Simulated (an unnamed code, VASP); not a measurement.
## One calculation of TiSi2, two programs

The input INCAR:

```
SYSTEM = TiSi2
ALGO     = Normal         ! electronic algorithm
EDIFF    = 1E-8           ! SCF threshold, eV
ENCUT    = 400            ! plane-wave cutoff, eV
GGA      = PS             ! functional
GGA_COMPAT= .FALSE.      
ISIF     = 2              ! what is computed and relaxed
ISMEAR   = -1             ! smearing method
LASPH    = .TRUE.         ! aspherical terms in the spheres
LCHARG   = .FALSE.        ! write CHGCAR
LEFG     = .TRUE.       
LREAL    = .FALSE.        ! projectors in reciprocal space
LWAVE    = .FALSE.        ! write WAVECAR
NBANDS   = 29             ! bands
NELM     = 120            ! most SCF steps
PREC     = Accurate       ! precision mode
SIGMA    = 0.08           ! smearing width, eV
```

The input KPOINTS:

```
k-points
0
G
  8 8 8
  0 0 0
```

File POSCAR:

```
TiSi2
1.0
    0.0000000000      3.9944600000      4.2615000000
    2.3149050000      0.0000000000      4.2615000000
    2.3149050000      3.9944600000      0.0000000000
Ti Si
2 4
Direct
    0.7500000000      0.7500000000      0.7500000000
    0.5000000000      0.5000000000      0.5000000000
    0.0830000000      0.4170000000      0.0830000000
    0.4170000000      0.0830000000      0.4170000000
    0.1670000000      0.8330000000      0.1670000000
    0.8330000000      0.1670000000      0.8330000000
```

Input for the unnamed code:

```yaml
crystal:
  lattice:
    - [0.0, 3.99446, 4.2615]
    - [2.314905, 0.0, 4.2615]
    - [2.314905, 3.99446, 0.0]
  atoms:
    - { symbol: Ti, position: [0.75, 0.75, 0.75] }
    - { symbol: Ti, position: [0.5, 0.5, 0.5] }
    - { symbol: Si, position: [0.083, 0.417, 0.083] }
    - { symbol: Si, position: [0.417, 0.083, 0.417] }
    - { symbol: Si, position: [0.167, 0.833, 0.167] }
    - { symbol: Si, position: [0.833, 0.167, 0.833] }
kpoints:
  mp_grid: { grid: [8, 8, 8] }
scf:
  occupations: { method: fermi_dirac, width: 0.08 }
hamiltonian:
  xc: pbesol
  pseudopotentials: { kind: all_electron, datasets: crystal }
output:
  forces: true
  stress: true
  eigenvalues: true
  efg: { contact_densities: true }
```

Change from the starting cell: equal xx and yy strain of -3 %, crystal datasets.

Alike in both runs: task electric field gradients; functional PBEsol; k mesh 8 × 8 × 8; occupations fermi-dirac, width 0.08 eV; no spin polarisation.

|  | VASP | unnamed code |
| --- | --- | --- |
| version | VASP 6.6.1 | unnamed code |
| potentials or method | VASP PAW PBE potentials, release 64 (Ti_sv, Si), cutoff 400 eV | all-electron PAW with datasets made for the crystal, scalar-relativistic |

The unnamed code gave:

- pressure (GPa): 7.7
- traceless stress, the component that is largest in VASP (GPa): -6.59
- rms of the force components (eV/Å): 0.113
- size of Vzz on the site where it differs most (V/Å²): 10.6

Task: What did VASP give for the same quantities?

Result: Pressure (GPa): 7.6; traceless stress, the component that is largest in VASP (GPa): -6.51; rms of the force components (eV/Å): 0.113; size of Vzz on the site where it differs most (V/Å²): 9.6.

VASP's potentials were made for PBE, not for PBEsol. Atom by atom the forces differ by 0.000 eV/Å (rms over components). The unnamed code ran all-electron here, and VASP with PAW potentials.

Time and hardware:

- unnamed code: 14 s of wall time on 2 threads of an Arm Neoverse V2, started by `dft run input.yaml --threads 2 --pin off --max-ram 8192MiB --backend cpu --events-out ev --progress --plain --runs-dir out`.

Each run was timed once on a shared host, so it is rough. A run may also have computed things that aren't shown. The unnamed code was a development build. These times show the scale of the cost.
